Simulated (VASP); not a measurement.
## ZrW2: single point with PBE

The system is ZrW2, a slab with vacuum.

```
Zr W
1.0
     5.30336    0.00000    0.00000
     2.67914    4.60277    0.00000
     0.00000    0.00000   12.60863
Zr W
2 4
Cartesian
  1.5226 0.9142 2.5265
  4.3862 2.2564 3.5136
  5.4125 3.0836 0.5935
  4.1169 0.9409 0.6619
  2.6713 3.1940 0.7262
  6.9611 3.9009 3.0564
```

* Program: VASP 6.6.1
* Task: single point
* Functional: PBE
* Potentials or basis: VASP PAW PBE potentials, release 64 (Zr_sv, W_sv)
* Cutoff: 400 eV
* k mesh: 3 × 3 × 2
* Occupations: fermi-dirac, width 0.05 eV
* Spin: no spin polarisation

The largest force is 1.849 eV/Å. The band gap on the k mesh is zero (bands 40 and 41 overlap by 0.27 eV).

Forces in eV/Å, atoms in the order of the input:
```
Zr   0.268 -0.449 -1.774
Zr  -0.641  0.513 -1.284
W   -0.185  0.311  1.643
W   -0.195 -0.131  1.140
W    0.768 -0.189  1.549
W   -0.014 -0.055 -1.275
```

Levels at points of the mesh, in eV from the Fermi level:
```tsv
k point	band 38	band 39	band 40	band 41	band 42	band 43
(0.00, 0.00, 0.00)	-0.19	0.05	0.24	0.26	1.09	1.26
(0.00, 0.00, 0.50)	-0.19	0.05	0.25	0.26	1.09	1.26
```

Run time: 6.3 min on 1 thread of Intel Xeon 8259CL (shared host), peak memory 0.35 GiB.

Caveat: the k points lie up to 0.46 Å⁻¹ apart; there is no dipole correction, which matters where the two faces differ; spin-orbit coupling is left out, which moves the levels of the heavy elements.
